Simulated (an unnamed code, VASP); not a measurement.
# Be4Se3: VASP beside the unnamed code

The input INCAR:

```
PREC = Accurate ; ENCUT = 600
EDIFF = 1E-6 ; ISMEAR = 0
SIGMA = 0.2 ; LREAL = F
LASPH = T ; NELM = 100
ALGO = Normal ; ISIF = 3
LWAVE = F ; LCHARG = F
GGA = PE ; IBRION = 2
NSW = 36 ; EDIFFG = -0.08
```

File KPOINTS:

```
regular mesh
0
Gamma
  4 4 3
```

Contents of POSCAR:

```
Be4Se3
1.0
    4.8007102400      0.0000000000      0.0000000000
   -2.4003551200      4.1575370300      0.0000000000
    0.0000000000      0.0000000000      6.7957779200
Be Se
4 3
Direct
    0.0000000000      0.0000000000      0.7687438400
    0.0000000000      0.0000000000      0.2312561600
    0.3333333300      0.6666666700      0.5000000000
    0.6666666700      0.3333333300      0.5000000000
    0.2621782300      0.0000000000      0.5000000000
    0.0000000000      0.2621782300      0.5000000000
    0.7378217700      0.7378217700      0.5000000000
```

Input for the unnamed code:

```yaml
crystal:
  lattice:
    - [4.80071024, 0.0, 0.0]
    - [-2.40035512, 4.15753703, 0.0]
    - [0.0, 0.0, 6.79577792]
  atoms:
    - { symbol: Be, position: [0.0, 0.0, 0.76874384] }
    - { symbol: Be, position: [0.0, 0.0, 0.23125616] }
    - { symbol: Be, position: [0.33333333, 0.66666667, 0.5] }
    - { symbol: Be, position: [0.66666667, 0.33333333, 0.5] }
    - { symbol: Se, position: [0.26217823, 0.0, 0.5] }
    - { symbol: Se, position: [0.0, 0.26217823, 0.5] }
    - { symbol: Se, position: [0.73782177, 0.73782177, 0.5] }
basis:
  ecutwfc: 420
kpoints:
  mp_grid: { grid: [4, 4, 3] }
hamiltonian:
  xc: pbe
scf:
  occupations: { method: gaussian, width: 0.2 }
  lower_state_search: "off"
output:
  forces: true
  stress: true
  eigenvalues: true
relax:
  adjacent_minimum: "off"
  f_tol: 0.08
  max_steps: 16
  cell: { stress_tol: 0.8 }
```

Alike in both runs: task relaxation of cell and atoms; functional PBE; k mesh 4 × 4 × 3; occupations gaussian, width 0.2 eV; no spin polarisation.

```csv
,VASP,unnamed code
version,VASP 6.6.1,unnamed code
potentials or method,"VASP PAW PBE potentials, release 64 (Be, Se)","scalar-relativistic, plane waves, PAW"
plane-wave cutoff (eV),600,420
valence electrons in the cell,26,56
```

```csv
,VASP,unnamed code,unnamed code less VASP
"gap on the k mesh at the Fermi level, each at its own relaxed structure (eV)",1.37,1.33,-0.046
relaxed volume (Å³/atom),22.61,22.35,-0.261
relaxed length of the cell vector where the two differ most in proportion (Å),4.717,4.648,-0.0688
```

VASP's potentials hold 26 valence electrons a cell and the unnamed code's 56, so a difference there can come from the potentials and not from the codes.

Noted on VASP's run: the volume moved by over 15 %.

How long it took:

- unnamed code: 56 s of wall time on 1 thread of an Intel Xeon Platinum 8259CL (Skylake/Cascade Lake), started by `dft run input.yaml --threads 1 --pin off --max-ram 2560MiB --backend cpu --events-out ev --progress --plain --runs-dir out`.

Each time is that of a single run on a host shared with other jobs, which can slow it. The unnamed code's time covers its whole relaxation, of 13 steps. The unnamed code was a development build. These times show the scale of the cost.
